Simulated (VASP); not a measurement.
# HfS2 in VASP: a series of runs

Runs on HfS2. Level: PBE+D3(BJ). Tasks: single point.

Everything below comes from runs of VASP 6.6.1. Logs are shortened: lines on timing, memory, paths and dates and some standing lists are left out, and cuts for length are marked.

### 1 The cell of the first run

The cell holds a slab with vacuum, 3 atoms: a = 3.763 Å, b = 3.763 Å, c = 32.000 Å, α = 90.00°, β = 90.00°, γ = 120.00°.

### 2 Single point, PBE+D3(BJ)

INCAR reads:

```
SYSTEM = HfS2
ALGO = Normal
DIPOL = 0.5 0.5 0.500
EDIFF = 1E-6
ENCUT = 400
GGA = PE
GGA_COMPAT = .False.
IDIPOL = 3
ISIF = 2
ISMEAR = 0
IVDW = 12
LASPH = .True.
LCHARG = .True.
LDIPOL = .True.
LELF = .True.
LREAL = .False.
LVACPOTAV = .True.
LVHAR = .True.
LWAVE = .False.
NBANDS = 18
NELM = 120
NELMDL = -8
PREC = Accurate
SIGMA = 0.02
```

KPOINTS reads:

```
k-points
0
Gamma
  9 9 1
  0 0 0
```

POSCAR reads:

```
HfS2
1.0
    3.7630000000      0.0000000000      0.0000000000
   -1.8815000000      3.2588535944      0.0000000000
    0.0000000000      0.0000000000     32.0000000000
Hf S
1 2
Direct
    0.0000000000      0.0000000000      0.5000000000
    0.3333333333      0.6666666667      0.5419375000
    0.6666666667      0.3333333333      0.4580625000
```

Potentials or basis: VASP PAW PBE potentials, release 64 (Hf_pv, S).

Command:

```console
$ cat potpaw_PBE.64/Hf_pv/POTCAR potpaw_PBE.64/S/POTCAR > POTCAR
$ mpirun -np 1 vasp_std > vasp.out
```

OUTCAR:

```text
SYSTEM = HfS2
   EDIFF = 1E-6
   ENCUT = 400
   GGA = PE
   ISIF = 2
   ISMEAR = 0
   IVDW = 12
   LASPH = .True.
   LREAL = .False.
   NELM = 120
   NELMDL = -8
   PREC = Accurate
 IVDW          = 12

 ion  position               nearest neighbor table
   1  0.000  0.000  0.500-   2 2.55   3 2.55   2 2.55   3 2.55   3 2.55   2 2.55
   2  0.333  0.667  0.542-   1 2.55   1 2.55   1 2.55
   3  0.667  0.333  0.458-   1 2.55   1 2.55   1 2.55

  LATTYP: Found a hexagonal cell.
 ALAT       =     3.7630000000
 C/A-ratio  =     8.5038533085

  Lattice vectors:

 A1 = (   3.7630000000,   0.0000000000,   0.0000000000)
 A2 = (  -1.8815000000,   3.2588535944,   0.0000000000)
 A3 = (   0.0000000000,   0.0000000000,  32.0000000000)

Analysis of symmetry for initial positions (statically):
=====================================================================
 Subroutine PRICEL returns:
 Original cell was already a primitive cell.

 Routine SETGRP: Setting up the symmetry group for a
 hexagonal supercell.

 Subroutine GETGRP returns: Found 12 space group operations
 (whereof 12 operations were pure point group operations)
 out of a pool of 24 trial point group operations.

The static configuration has the point symmetry D_3d.

Analysis of symmetry for dynamics (positions and initial velocities):
=====================================================================
 Subroutine PRICEL returns:
 Original cell was already a primitive cell.

 Routine SETGRP: Setting up the symmetry group for a
 hexagonal supercell.

 Subroutine GETGRP returns: Found 12 space group operations
 (whereof 12 operations were pure point group operations)
 out of a pool of 24 trial point group operations.

The dynamic configuration has the point symmetry D_3d.

 Subroutine INISYM returns: Found 12 space group operations
 (whereof 12 operations are pure point group operations),
 and found     1 'primitive' translations

----------------------------------------------------------------------------------------

                                     Primitive cell

  volume of cell :     392.4181

  direct lattice vectors                    reciprocal lattice vectors
     3.763000000  0.000000000  0.000000000     0.265745416  0.153428187  0.000000000
    -1.881500000  3.258853594  0.000000000     0.000000000  0.306856375  0.000000000
     0.000000000  0.000000000 32.000000000     0.000000000  0.000000000  0.031250000

  length of vectors
     3.763000000  3.763000000 32.000000000     0.306856375  0.306856375  0.031250000

  position of ions in fractional coordinates (direct lattice)
     0.000000000  0.000000000  0.500000000
     0.333333333  0.666666667  0.541937500
     0.666666667  0.333333333  0.458062500

  ion indices of the primitive-cell ions
   primitive index   ion index
                 1           1
                 2           2
                 3           3

----------------------------------------------------------------------------------------

 KPOINTS: k-points

Automatic generation of k-mesh.
 Grid dimensions read from file:
 generate k-points for:    9    9    1

 Generating k-lattice:

  Cartesian coordinates                     Fractional coordinates (reciprocal lattice)
     0.029527268  0.017047576  0.000000000     0.111111111  0.000000000  0.000000000
     0.000000000  0.034095153  0.000000000     0.000000000  0.111111111  0.000000000
     0.000000000  0.000000000  0.031250000     0.000000000  0.000000000  1.000000000

  Length of vectors
     0.034095153  0.034095153  0.031250000

  Shift w.r.t. Gamma in fractional coordinates (k-lattice)
     0.000000000  0.000000000  0.000000000

 Subroutine IBZKPT returns following result:
 ===========================================

 Found     12 irreducible k-points:

 Following reciprocal coordinates:
            Coordinates               Weight
  0.000000  0.000000  0.000000      1.000000
  0.111111  0.000000  0.000000      6.000000
  0.222222  0.000000  0.000000      6.000000
  0.333333  0.000000  0.000000      6.000000
  0.444444  0.000000  0.000000      6.000000
  0.111111  0.111111  0.000000      6.000000
  0.222222  0.111111  0.000000     12.000000
  0.333333  0.111111  0.000000     12.000000
  0.444444  0.111111  0.000000      6.000000
  0.222222  0.222222  0.000000      6.000000
  0.333333  0.222222  0.000000     12.000000
  0.333333  0.333333  0.000000      2.000000
   k-points           NKPTS =     12   k-points in BZ     NKDIM =     12   number of bands    NBANDS=     18
   number of dos      NEDOS =    301   number of ions     NIONS =      3
   total plane-waves  NPLWV = 164640
   dimension x,y,z NGX =    28 NGY =   28 NGZ =  210
   dimension x,y,z NGXF=    56 NGYF=   56 NGZF=  420
   ions per type =               1   2
   NGX,Y,Z   is equivalent  to a cutoff of  12.37, 12.37, 10.91 a.u.
   NGXF,Y,Z  is equivalent  to a cutoff of  24.74, 24.74, 21.82 a.u.
 SYSTEM =  HfS2
   PREC   = accura    normal or accurate (medium, high low for compatibility)
   ISTART =      0    job   : 0-new  1-cont  2-samecut
   ICHARG =      2    charge: 1-file 2-atom 10-const
   ISPIN  =      1    spin polarized calculation?
   LNONCOLLINEAR =      F non collinear calculations
   LSORBIT =      F    spin-orbit coupling
   LASPH  =      T    aspherical Exc in radial PAW
   ENCUT  =  400.0 eV  29.40 Ry    5.42 a.u.   6.14  6.14 52.18*2*pi/ulx,y,z
   NELM   =    120;   NELMIN=  2; NELMDL= -8     # of ELM steps
   EDIFF  = 0.1E-05   stopping-criterion for ELM
   LREAL  =      F    real-space projection
   EDIFFG = 0.1E-04   stopping-criterion for IOM
   NSW    =      0    number of steps for IOM
   IBRION =     -1    ionic relax: 0-MD 1-quasi-New 2-CG
   NFREE  =      0    steps in history (QN), initial steepest desc. (CG)
   ISIF   =      2    stress and relaxation
   ISYM   =      2    0-nonsym 1-usesym 2-fastsym
   POTIM  = 0.5000    time-step for ionic-motion
   TEBEG  =    0.0;   TEEND  =   0.0 temperature during run
   PSTRESS=    0.0 pullay stress
   NELECT =      22.0000    total number of electrons
   NUPDOWN=      -1.0000    fix difference up-down
   EMIN   =  10.00;   EMAX   =-10.00  energy-range for DOS
   EFERMI =   0.00;   METHOD = LEGACY
   ISMEAR =     0;   SIGMA  =   0.02  broadening in eV -4-tet -1-fermi 0-gaus
   EFERMI_NEDOS =   21; number of points for ismear=-14 and -15
   IALGO  =     38    algorithm
   IMIX   =      4    mixing-type and parameters
     AMIX     =   0.40;   BMIX     =  1.00
     AMIX_MAG =   1.60;   BMIX_MAG =  1.00
  volume/ion in A,a.u.               =     130.81       882.72
  Fermi-wavevector in a.u.,A,eV,Ry     =   0.626565  1.184036  5.341423  0.392584
  Thomas-Fermi vector in A             =   1.687862
   LORBIT       =      0    0 simple, 1 ext, 2 COOP (PROOUT), +10 PAW based schemes
   GGA     = PE    functional components
   LHFCALC =     F    Hartree Fock is set to
   AEXX    =    0.0000 exact exchange contribution
   IVDW    =    12    specifies the selected vdW correction
   LEPSILON=     F    determine dielectric tensor
   LRPA    =     F    only Hartree local field effects (RPA)
 non-spin polarized calculation
 Gauss-broadening in eV      SIGMA  =   0.02
  energy-cutoff  :      400.00
  volume of cell :      392.42
 maximum number of plane-waves:      7164
 NGX is ok and might be reduce to    28
   NGX = 13   NGY = 13   NGZ =105

 number of electron      22.0000000 magnetization

 dipolmoment           0.000000      0.000000     -0.000000 electrons x Angstroem

 Free energy of the ion-electron system (eV)
  ---------------------------------------------------
  ext. energy  EPLUGINS =         0.00000000
  ---------------------------------------------------
  free energy    TOTEN  =       -22.83143780 eV

  energy without entropy =      -22.83143780  energy(sigma->0) =      -22.83143780

 E-fermi :  -4.8157     XC(G=0):  -1.9928

 val. band max:       -4.9626817375   @ k =   0.0000   0.0000   0.0000
 cond. band min:      -3.1619135924   @ k =   0.4444   0.0000   0.0000
 fundamental gap:      1.8007681451
 Fermi energy:        -4.8157003368

 k-point     1 :       0.0000    0.0000    0.0000
  band No.  band energies     occupation
      1     -35.5902      2.00000
      2     -35.4686      2.00000
      3     -35.4686      2.00000
      4     -17.5150      2.00000
      5     -15.9767      2.00000
      6      -8.4950      2.00000
[... 10 lines left out ...]
     17       1.1988      0.00000
     18       1.3380      0.00000

 k-point     2 :       0.1111    0.0000    0.0000
  band No.  band energies     occupation
      1     -35.5873      2.00000
      2     -35.4847      2.00000
      3     -35.4722      2.00000
      4     -17.3857      2.00000
      5     -16.0043      2.00000
      6      -8.3728      2.00000
[... 10 lines left out ...]
     17       1.0671      0.00000
     18       1.4637      0.00000

 k-point     3 :       0.2222    0.0000    0.0000
  band No.  band energies     occupation
      1     -35.5800      2.00000
      2     -35.5251      2.00000
      3     -35.4813      2.00000
      4     -17.0415      2.00000
      5     -16.0710      2.00000
      6      -8.2341      2.00000
[... 10 lines left out ...]
     17       1.6550      0.00000
     18       2.0356      0.00000

 k-point     4 :       0.3333    0.0000    0.0000
  band No.  band energies     occupation
      1     -35.5748      2.00000
      2     -35.5674      2.00000
      3     -35.4917      2.00000
      4     -16.6321      2.00000
      5     -16.1173      2.00000
      6      -8.7331      2.00000
[... 123 lines left out ...]
      4     -16.4114      2.00000
      5     -16.1646      2.00000
      6      -8.5561      2.00000
[... 10 lines left out ...]
     17       2.9743      0.00000
     18       2.9888      0.00000

 k-point    11 :       0.3333    0.2222    0.0000
  band No.  band energies     occupation
      1     -35.5831      2.00000
      2     -35.5633      2.00000
      3     -35.5320      2.00000
      4     -16.2430      2.00000
      5     -16.1140      2.00000
      6      -8.8541      2.00000
[... 10 lines left out ...]
     17       2.9068      0.00000
     18       3.3209      0.00000

 k-point    12 :       0.3333    0.3333    0.0000
  band No.  band energies     occupation
      1     -35.5624      2.00000
      2     -35.5624      2.00000
      3     -35.5620      2.00000
      4     -16.1401      2.00000
      5     -16.1401      2.00000
      6      -8.5424      2.00000
[... 10 lines left out ...]
     17       3.3279      0.00000
     18       4.0750      0.00000

------------------------ aborting loop because EDIFF is reached ----------------------------------------

 vacuum level on the upper side and lower side of the slab       (xc-potential included)        -0.135        -0.135

 Edisp (eV)   -0.64264

 E8    (eV) :    -0.2947

  FORCE on cell =-STRESS in cart. coord.  units (eV):
  Direction    XX          YY          ZZ          XY          YZ          ZX
  --------------------------------------------------------------------------------------
  -------------------------------------------------------------------------------------
  Total      -1.87531    -1.87531     1.13108     0.00000    -0.00000    -0.00000
  in kB      -7.65659    -7.65659     4.61800     0.00000    -0.00000    -0.00000
  external pressure =       -3.57 kB  Pullay stress =        0.00 kB

 VOLUME and BASIS-vectors are now :
 -----------------------------------------------------------------------------
  energy-cutoff  :      400.00
  volume of cell :      392.42
      direct lattice vectors                 reciprocal lattice vectors
     3.763000000  0.000000000  0.000000000     0.265745416  0.153428187  0.000000000
    -1.881500000  3.258853594  0.000000000     0.000000000  0.306856375  0.000000000
     0.000000000  0.000000000 32.000000000     0.000000000  0.000000000  0.031250000

 POSITION                                       TOTAL-FORCE (eV/Angst)
 -----------------------------------------------------------------------------------
      0.00000      0.00000     16.00000         0.000000      0.000000      0.000000
     -0.00000      2.17257     17.34200         0.000000      0.000000      0.430888
      1.88150      1.08628     14.65800        -0.000000     -0.000000     -0.430888
 -----------------------------------------------------------------------------------
    total drift:                                0.000000     -0.000000      0.000000

  FREE ENERGIE OF THE ION-ELECTRON SYSTEM (eV)
  ---------------------------------------------------
  free  energy   TOTEN  =       -23.4740745138 eV

  energy  without entropy=      -23.4740745138  energy(sigma->0) =      -23.47407451

 vacuum level on the upper side and lower side of the slab         1.646         1.646
```

Wall time 3.2 min (1 thread of Intel Xeon 8481C, shared host); peak memory 0.42 GiB.

What came out:

```
Free energy                            : -23.4741 eV
Largest force                          : 0.431 eV/Å
Band gap on the k mesh                 : 1.80 eV (least direct gap 2.12 eV)
Dispersion energy per atom             : -0.214 eV
Ionisation potential of the upper face : 6.61 eV
```

Forces in eV/Å, atoms in the order of the input:
```
Hf   0.000  0.000  0.000
S    0.000  0.000  0.431
S    0.000  0.000 -0.431
```

Caveat: spin-orbit coupling is left out, which moves the levels of the heavy elements.

### 3 Single point, PBE+D3(BJ)

INCAR reads:

```
ALGO = Normal
DIPOL = 0.5 0.5 0.500
EDIFF = 1E-6
ENCUT = 400
GGA = PE
GGA_COMPAT = False
IDIPOL = 3
ISIF = 2
ISMEAR = 0
IVDW = 12
LASPH = True
LCHARG = False
LDIPOL = True
LREAL = False
LWAVE = False
NBANDS = 18
NELM = 120
NELMDL = -8
PREC = Accurate
SIGMA = 0.02
```

KPOINTS reads:

```
k-points
0
Gamma
  9 9 1
```

POSCAR reads:

```
HfS2
1.0
    3.7630000000      0.0000000000      0.0000000000
   -1.8815000000      3.2588535944      0.0000000000
    0.0000000000      0.0000000000     32.0000000000
Hf S
1 2
Direct
    0.0000000000      0.0000000000      0.5000000000
    0.3333333333      0.6666666667      0.5478437500
    0.6666666667      0.3333333333      0.4521562500
```

Potentials or basis: VASP PAW PBE potentials, release 64 (Hf_pv, S).

Command:

```console
$ cat potpaw_PBE.64/Hf_pv/POTCAR potpaw_PBE.64/S/POTCAR > POTCAR
$ mpirun -np 1 vasp_std > vasp.out
```

Run time: 3 min. Hardware: 1 thread of Intel Xeon 8481C, shared host; peak memory 0.41 GiB.

Results (log left out):

```yaml
Free_energy: -23.2678 eV
Largest_force: 1.471 eV/Å
Band_gap_on_the_k_mesh: 1.30 eV (least direct gap 2.06 eV)
Dispersion_energy_per_atom: -0.206 eV
```

Forces in eV/Å, atoms in the order of the input:
```
Hf   0.000  0.000  0.000
S    0.000  0.000 -1.471
S    0.000  0.000  1.471
```

Levels at points of the mesh, in eV from the valence-band top:
```csv
k point,band 9,band 10,band 11,band 12,band 13,band 14
"(0.00, 0.00, 0.00)",-0.73,0.00,0.00,2.06,2.06,2.53
```

Caveat: spin-orbit coupling is left out, which moves the levels of the heavy elements.

### 4 Single point, PBE+D3(BJ)

This run uses another cell than the first one.

INCAR reads:

```
PREC     = Accurate       # precision mode
ENCUT    = 400            # plane-wave cutoff, eV
EDIFF    = 1E-6           # SCF threshold, eV
ISMEAR   = 0              # smearing method
SIGMA    = 0.02           # smearing width, eV
LREAL    = F              # projectors in reciprocal space
LASPH    = T              # aspherical terms in the spheres
NELM     = 120            # most SCF steps
ALGO     = Normal         # electronic algorithm
ISIF     = 2              # what is computed and relaxed
LWAVE    = F              # write WAVECAR
LCHARG   = T              # write CHGCAR
LDIPOL   = T            
IDIPOL   = 3            
DIPOL    = 0.5 0.5 0.500
GGA      = PE             # functional
IVDW     = 12             # dispersion correction
LELF     = T              # ELF
LVHAR    = T            
LVACPOTAV= T            
NBANDS   = 18             # bands
GGA_COMPAT= F            
NELMDL   = -8
```

KPOINTS reads:

```
Automatic mesh
0
Gamma
  9 9 1
```

POSCAR reads:

```
HfS2
1.0
    3.5460000000      0.0000000000      0.0000000000
   -1.7730000000      3.0709260818      0.0000000000
    0.0000000000      0.0000000000     32.0000000000
Hf S
1 2
Direct
    0.0000000000      0.0000000000      0.5000000000
    0.3333333333      0.6666666667      0.5478437500
    0.6666666667      0.3333333333      0.4521562500
```

Command:

```console
$ cat potpaw_PBE.64/Hf_pv/POTCAR potpaw_PBE.64/S/POTCAR > POTCAR
$ mpirun -np 1 vasp_std > vasp.out
```

Wall time 82 s (1 thread of Intel Xeon 8481C, shared host); peak memory 0.34 GiB.

It converged, with:

| Item | Value |
| --- | --- |
| Free energy | -23.5496 eV |
| Largest force | 0.618 eV/Å |
| Band gap on the k mesh | 0.85 eV (least direct gap 1.87 eV) |
| Dispersion energy per atom | -0.235 eV |

Forces on the atoms (eV/Å):
```
Hf   0.000  0.000  0.000
S    0.000  0.000 -0.618
S    0.000  0.000  0.618
```

Levels at points of the mesh, in eV from the valence-band top:
| k point | band 9 | band 10 | band 11 | band 12 | band 13 | band 14 |
| --- | --- | --- | --- | --- | --- | --- |
| (0.00, 0.00, 0.00) | -1.28 | 0.00 | 0.00 | 2.01 | 2.01 | 2.35 |

Caveat: spin-orbit coupling is left out, which moves the levels of the heavy elements.

### 5 Summary

```csv
cell,gap on the mesh (eV),largest force (eV/Å)
"a = 3.763, b = 3.763, c = 32.000 Å, angles 90.0, 90.0, 120.0°, 3 atoms, atomic positions A",1.80,0.43
"a = 3.763, b = 3.763, c = 32.000 Å, angles 90.0, 90.0, 120.0°, 3 atoms, atomic positions B",1.30,1.47
"a = 3.546, b = 3.546, c = 32.000 Å, angles 90.0, 90.0, 120.0°, 3 atoms, atomic positions B",0.85,0.62
```

Alike in all rows: task single point; level PBE+D3(BJ); potentials or basis VASP PAW PBE potentials, release 64 (Hf_pv, S); no spin polarisation; k mesh 9 × 9 × 1; cutoff (eV) 400; smearing gaussian 0.02 eV.

Caveats: spin-orbit coupling is left out, which moves the levels of the heavy elements.

Absolute energies hang on the potentials; compare differences alone.
